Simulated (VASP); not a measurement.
Write the native input for VASP 6.6.1 that does the following.

| Quantity | Value |
| --- | --- |
| Task | relaxation of cell and atoms |
| Functional | PBE |
| Potentials or basis | VASP PAW PBE potentials, release 64 (Sr_sv, Ag, Ru_pv) |
| Cutoff | 600 eV |
| k mesh | 6 × 6 × 4 |
| Occupations | gaussian, width 0.1 eV |
| Spin | no spin polarisation |
| Dipole correction | no |
| Further INCAR settings | ALGO = Fast; EDIFF = 1e-06; IBRION = 2; EDIFFG = -0.04; NSW = 90; ISIF = 3 |

The structure of Sr4AgRu lies in POSCAR:

```
Sr4AgRu
1.0
    5.5079426470      0.0000000000      0.0000000000
   -2.7539713235      4.7700182549      0.0000000000
    0.0000000000      0.0000000000      6.9588357115
Sr Ag Ru
4 1 1
Direct
    0.3333333333      0.6666666667      0.7633322565
    0.3333333333      0.6666666667      0.2366677435
    0.6666666667      0.3333333333      0.2366677435
    0.6666666667      0.3333333333      0.7633322565
    0.0000000000      0.0000000000      0.5000000000
    0.0000000000      0.0000000000      0.0000000000
```

The cell was generated, and may not be a known phase.

One way to write it, as run:

INCAR

```
SYSTEM = Sr4AgRu
PREC = Accurate
ENCUT = 600
EDIFF = 1E-6
ISMEAR = 0
SIGMA = 0.1
LREAL = .False.
LASPH = .True.
NELM = 60
ALGO = Fast
ISIF = 3
LWAVE = .False.
LCHARG = .False.
GGA = PE
IBRION = 2
NSW = 90
EDIFFG = -0.04
```

KPOINTS

```
regular mesh
0
Gamma
  6 6 4
  0 0 0
```

Potentials or basis: VASP PAW PBE potentials, release 64 (Sr_sv, Ag, Ru_pv).

Launch:

```bash
$ cat potpaw_PBE.64/Sr_sv/POTCAR potpaw_PBE.64/Ag/POTCAR potpaw_PBE.64/Ru_pv/POTCAR > POTCAR
$ mpirun -np 1 vasp_std > vasp.out
```

It gave:

```json
{
  "Relaxed volume": "30.11 Å³/atom",
  "Relaxed cell": "a = 5.481 Å, b = 5.481 Å, c = 6.944 Å, α = 90.00°, β = 90.00°, γ = 120.00°",
  "Space group after relaxing (to 0.1 Å)": "P6/mmm (No. 191)",
  "Energy gained by relaxing": "0.4 meV/atom",
  "Ionic steps": "3",
  "Pressure after relaxing": "0.1 GPa",
  "Largest force after relaxing": "0.021 eV/Å",
  "Band gap on the k mesh": "zero (an odd number of electrons rules out a gap without spin polarisation)"
}
```

It took 6.6 min on 1 thread of Intel(R) Xeon(R) 6975P-C (Granite Rapids), on a shared host, peak memory 0.48 GiB.
